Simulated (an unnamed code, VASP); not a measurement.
**Two plane-wave programs on Si2W**

INCAR

```
  PREC = Accurate
  ENCUT = 520
  EDIFF = 1E-6
  ISMEAR = 0
  SIGMA = 0.15
  LREAL = False
  LASPH = True
  NELM = 80
  ALGO = Normal
  ISIF = 2
  LWAVE = False
  LCHARG = False
  GGA = PE
  NBANDS = 18
```

File KPOINTS:

```
Automatic mesh
0
Gamma
  20 20 20
```

File POSCAR:

```
Si2W
1.0
   -1.6144976568      1.6144976568      3.8940797704
    1.6144976568     -1.6144976568      3.8940797704
    1.6144976568      1.6144976568     -3.8940797704
Si W
2 1
Direct
    0.3345744059      0.3345744059      0.0000000000
    0.6654255941      0.6654255941      0.0000000000
    0.0000000000      0.0000000000      0.0000000000
```

Input for the unnamed code:

```yaml
crystal:
  lattice:
    - [-1.6144976568, 1.6144976568, 3.8940797704]
    - [1.6144976568, -1.6144976568, 3.8940797704]
    - [1.6144976568, 1.6144976568, -3.8940797704]
  atoms:
    - { symbol: Si, position: [0.3345744059, 0.3345744059, 0.0] }
    - { symbol: Si, position: [0.6654255941, 0.6654255941, 0.0] }
    - { symbol: W, position: [0.0, 0.0, 0.0] }
basis:
  ecutwfc: 420
kpoints:
  mp_grid: { grid: [20, 20, 20] }
hamiltonian:
  xc: pbe
scf:
  occupations: { method: gaussian, width: 0.15 }
output:
  forces: true
  stress: true
  eigenvalues: true
  write_density: true
  write_potential: true
  elf: true
  volumetric_format: npy
```

Change from the starting cell: strain -0.0100 x Voigt [0, 0, 1, 0, 0, 0], atoms carried along.

Alike in both runs: task single point; functional PBE; k mesh 20 × 20 × 20; occupations gaussian, width 0.15 eV; no spin polarisation.

|  | VASP | unnamed code |
| --- | --- | --- |
| version | VASP 6.6.1 | unnamed code |
| potentials or method | VASP PAW PBE potentials, release 64 (Si, W_sv) | scalar-relativistic, plane waves, PAW |
| plane-wave cutoff (eV) | 520 | 420 |
| valence electrons in the cell | 22 | 22 |

|  | VASP | unnamed code | unnamed code less VASP |
| --- | --- | --- | --- |
| gap on the k mesh at the Fermi level (eV) | none | none | - |
| pressure (GPa) | 2.6 | 2.5 | -0.06 |
| traceless stress, the component that is largest in VASP (GPa) | 3.01 | 3.07 | +0.061 |
| rms of the force components (eV/Å) | 0.015 | 0.014 | -0.0010 |

Atom by atom the forces differ by 0.001 eV/Å (rms over components). A gap of «none» marks a metal or a gap that the smearing closes.

Spin-orbit coupling is off throughout.

Cost of the runs:

|  | unnamed code | VASP |
| --- | --- | --- |
| wall time | 15 s | not given |
| run on | 1 thread | 1 core |
| processor | Intel Xeon 6975P-C (Granite Rapids) | Intel Xeon 8259CL |
| launch command | `dft run input.yaml --threads 1 --pin off --max-ram 2560MiB --backend cpu --events-out ev --progress --plain --runs-dir out` | `mpirun -np 1 vasp_std > vasp.out` |

Each time is that of a single run on a shared host, so it is rough. A run may also have computed things that aren't shown. The unnamed code was a development build. These times show the scale of the cost.
